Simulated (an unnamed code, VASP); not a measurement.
# SiMo3 in VASP and in the unnamed code

INCAR

```
SYSTEM = SiMo3
PREC     = Accurate       ! precision mode
ENCUT    = 600            ! plane-wave cutoff, eV
EDIFF    = 1E-7           ! SCF threshold, eV
ISMEAR   = -1             ! smearing method
SIGMA    = 0.1            ! smearing width, eV
LREAL    = .FALSE.        ! projectors in reciprocal space
LASPH    = .TRUE.         ! aspherical terms in the spheres
NELM     = 60             ! most SCF steps
ALGO     = Normal         ! electronic algorithm
ISIF     = 3              ! what is computed and relaxed
LWAVE    = .FALSE.        ! write WAVECAR
LCHARG   = .FALSE.        ! write CHGCAR
GGA      = CA             ! functional
IBRION   = 2              ! ionic algorithm
NSW      = 80             ! ionic steps
EDIFFG   = -0.01          ! ionic threshold
```

The input KPOINTS:

```
Automatic mesh
0
G
  7 7 7
  0 0 0
```

The input POSCAR:

```
SiMo3
1.0
    4.8890000000      0.0000000000      0.0000000000
    0.0000000000      4.8890000000      0.0000000000
    0.0000000000      0.0000000000      4.8890000000
Si Mo
2 6
Direct
    0.0000000000      0.0000000000      0.0000000000
    0.5000000000      0.5000000000      0.5000000000
    0.2500000000      0.0000000000      0.5000000000
    0.5000000000      0.7500000000      0.0000000000
    0.7500000000      0.0000000000      0.5000000000
    0.5000000000      0.2500000000      0.0000000000
    0.0000000000      0.5000000000      0.7500000000
    0.0000000000      0.5000000000      0.2500000000
```

Input for the unnamed code:

```yaml
crystal:
  lattice:
    - [4.889, 0.0, 0.0]
    - [0.0, 4.889, 0.0]
    - [0.0, 0.0, 4.889]
  atoms:
    - { symbol: Si, position: [0.0, 0.0, 0.0] }
    - { symbol: Si, position: [0.5, 0.5, 0.5] }
    - { symbol: Mo, position: [0.25, 0.0, 0.5] }
    - { symbol: Mo, position: [0.5, 0.75, 0.0] }
    - { symbol: Mo, position: [0.75, 0.0, 0.5] }
    - { symbol: Mo, position: [0.5, 0.25, 0.0] }
    - { symbol: Mo, position: [0.0, 0.5, 0.75] }
    - { symbol: Mo, position: [0.0, 0.5, 0.25] }
  symmetry: { tolerance: 0.0003 }
hamiltonian:
  xc: lda
  pseudopotentials: { kind: paw, paw: { folder: soft_1 } }
basis:
  ecutwfc: 420
magnetization:
  spin_polarized: false
scf:
  occupations: { method: fermi_dirac, width: 0.1 }
kpoints:
  mp_grid: { grid: [7, 7, 7], shift: [0, 0, 0] }
output:
  forces: true
  stress: true
  eigenvalues: true
relax:
  max_steps: 60
  cell: {}
```

Alike in both runs: task relaxation of cell and atoms; functional LDA; k mesh 7 × 7 × 7; occupations fermi-dirac, width 0.1 eV; no spin polarisation.

|  | VASP | unnamed code |
| --- | --- | --- |
| version | VASP 6.6.1 | unnamed code |
| potentials or method | VASP PAW LDA potentials, release 64 (Si, Mo_sv), cutoff 600 eV | PAW plane waves |
| valence electrons in the cell | 92 | 92 |

The unnamed code gave:

```
gap on the k mesh at the Fermi level, each at its own relaxed structure (eV) : none
relaxed volume (Å³/atom)                                                     : 14.11
relaxed cell length with the largest relative difference (Å)                 : 4.833
```

Q: What did VASP give for the same quantities?

A: gap on the k mesh at the Fermi level, each at its own relaxed structure (eV): none; relaxed volume (Å³/atom): 14.17; relaxed cell length with the largest relative difference (Å): 4.840.

LDA's correlation is that of Perdew and Zunger in VASP and of Perdew and Wang (1992) in the unnamed code. A gap of «none» marks a metal or a gap that the smearing closes.

Wall times: unnamed code, 18 s on 2 threads of Arm Neoverse V2. Each time covers all that its run computed. The hosts were shared, and the unnamed code was a development build.
